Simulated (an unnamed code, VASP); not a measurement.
# KCdCO3F in VASP and in the unnamed code

```
CELL_PARAMETERS angstrom
5.03927 0.00000 0.00000
-2.51963 4.36413 0.00000
0.00000 0.00000 4.41506
ATOMIC_POSITIONS crystal
K 0.00000 0.00000 0.00000
Cd 0.66667 0.33333 0.50000
C 0.33333 0.66667 0.50000
O 0.18586 0.37173 0.50000
O 0.18586 0.81414 0.50000
O 0.62827 0.81414 0.50000
F 0.66667 0.33333 0.00000
```

Alike in both runs: functional PBEsol; k mesh 6 × 6 × 6; occupations gaussian, width 0.02 eV; no spin polarisation.

The unnamed code relaxed the structure, and its values are those at the end. VASP's run is a single point on that final structure, the one shown.

```csv
,VASP,unnamed code
version,VASP 6.6.1,unnamed code
potentials or method,"VASP PAW PBE potentials, release 64 (K_sv, Cd_sv_GW, C, O, F)","scalar-relativistic, plane waves, PAW"
plane-wave cutoff (eV),700,420
valence electrons in the cell,58,58
```

The unnamed code gave:

| Item | Value |
| --- | --- |
| gap on the k mesh at the Fermi level (eV) | 1.92 |
| least direct gap on the mesh (eV) | 1.92 |
| pressure (GPa) | 0.0 |
| rms of the force components (eV/Å) | 0.000 |

Task: Estimate VASP's values.

Result: gap on the k mesh at the Fermi level (eV): 1.92; least direct gap on the mesh (eV): 1.92; pressure (GPa): 0.4; rms of the force components (eV/Å): 0.112.

VASP's potentials were made for PBE, not for PBEsol.

Run times:

|  | VASP | unnamed code |
| --- | --- | --- |
| wall time | not given | 47 s |
| run on | 1 core | 2 threads |
| processor | AMD EPYC 9R45 (Zen 5) | Arm Neoverse V2 |
| launch command | `mpirun -np 1 vasp_std > vasp.out` | `dft run input.yaml --threads 2 --pin off --max-ram 5120MiB --backend cpu --events-out ev --progress --plain --runs-dir out` |

Each run was timed once on a host shared with other jobs, which can slow it. The unnamed code's time covers its whole relaxation, of 8 steps. The unnamed code was a development build.
